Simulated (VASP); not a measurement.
A run of VASP 6.6.1 is set up as follows.

INCAR

```
  PREC = Accurate
  ENCUT = 400
  EDIFF = 1E-6
  ISMEAR = -1
  SIGMA = 0.05
  LREAL = Auto
  LASPH = T
  NELM = 120
  ALGO = Normal
  ISIF = 2
  LWAVE = F
  LCHARG = F
  GGA = PE
  ISYM = -1
  NBANDS = 116
  GGA_COMPAT = F
```

File KPOINTS:

```
explicit points
1
Reciprocal
  0.25000000   0.25000000   0.25000000 1
```

POSCAR

```
Fe5Co
1.0
    6.5850490000     -0.2081250000      0.1148480000
   -0.2081250000      6.4634040000     -0.0780520000
    0.1148480000     -0.0780520000      6.5184220000
Fe Co
20 4
Direct
    0.0112441604      0.1671203666      0.3212122059
    0.8443193006      0.8503318979      0.1695489679
    0.5090007818      0.3329042831      0.5118906268
    0.6668958561      1.0123142957      0.5171881324
    0.3344511616      0.4941332395      0.8356366066
    0.5122098892      0.8253637281      1.0088343480
    0.1967496649      0.0017334032      1.0088167029
    0.3533718184      0.3391857339      0.1711156593
    0.6930695895      0.1749339676      0.1413775128
    0.8546259635     -0.0150436983      0.8192931858
    0.5236339737      0.6638024732      0.3331143329
    0.3488002850     -0.0011780343      0.3465872625
    0.1830828686      0.6651913171      0.1723607050
    0.1847269948      0.4947429194      0.5067398442
    0.5091982971      0.1502932237      0.8239241462
    0.0205109371      0.6641649573      0.8258289757
    0.1600140333      0.1418236003      0.6772062815
    0.6962766472      0.6496089740      0.6531243757
    0.8483277828      0.4959561546      0.3254724258
   -0.0032571221      0.3357874298      1.0130003787
    0.3509964581      0.8360612039      0.6625223111
    0.8402915833      0.3464577774      0.6749205428
    0.0083402087      0.8422968424      0.4942214691
    0.6712750339      0.5009029932     -0.0186120375
```

Potentials or basis: VASP PAW PBE potentials, release 64 (Fe, Co).

Launch:

```bash
$ cat potpaw_PBE.64/Fe/POTCAR potpaw_PBE.64/Co/POTCAR > POTCAR
$ mpirun -np 1 vasp_std > vasp.out
```

Estimate the largest force.

1.798 eV/Å.

What does it give for the pressure?

-23.7 GPa.

Forces on the atoms (eV/Å):
```
Fe   0.303  0.028  0.520
Fe  -0.021 -1.045 -0.621
Fe  -0.201  0.208 -0.560
Fe   0.978 -0.302 -1.265
Fe   0.522 -0.094 -0.241
Fe  -0.223  0.239 -0.176
Fe  -0.609 -0.033  0.139
Fe  -0.451 -0.518  0.026
Fe  -0.858 -0.494  1.302
Fe  -0.252  0.580  1.080
Fe  -0.335  0.517  0.197
Fe  -0.242  0.201 -0.737
Fe   0.025  0.097 -0.251
Fe  -0.219 -0.082 -0.316
Fe  -0.148  0.530  0.531
Fe  -0.071  0.104  0.554
Fe   0.896  1.143 -0.764
Fe  -0.910  1.535  0.219
Fe  -0.258  0.126  0.339
Fe   1.104  0.033 -0.724
Co  -0.177 -0.744  0.605
Co   0.649 -1.427 -0.566
Co   0.127 -0.713  0.052
Co   0.372  0.112  0.656
```

Caveat: the atoms stand as in a frame of molecular dynamics; the run has no spin polarisation. Spin polarisation is off, so any magnetic state and its effect on volume and gap are missing.

Run time: the PBE single point behind this (24 atoms in its input) took 2.9 min of wall time on one MPI rank of Intel Xeon 6975P-C (Granite Rapids). The host was shared with other jobs, which can slow a run.
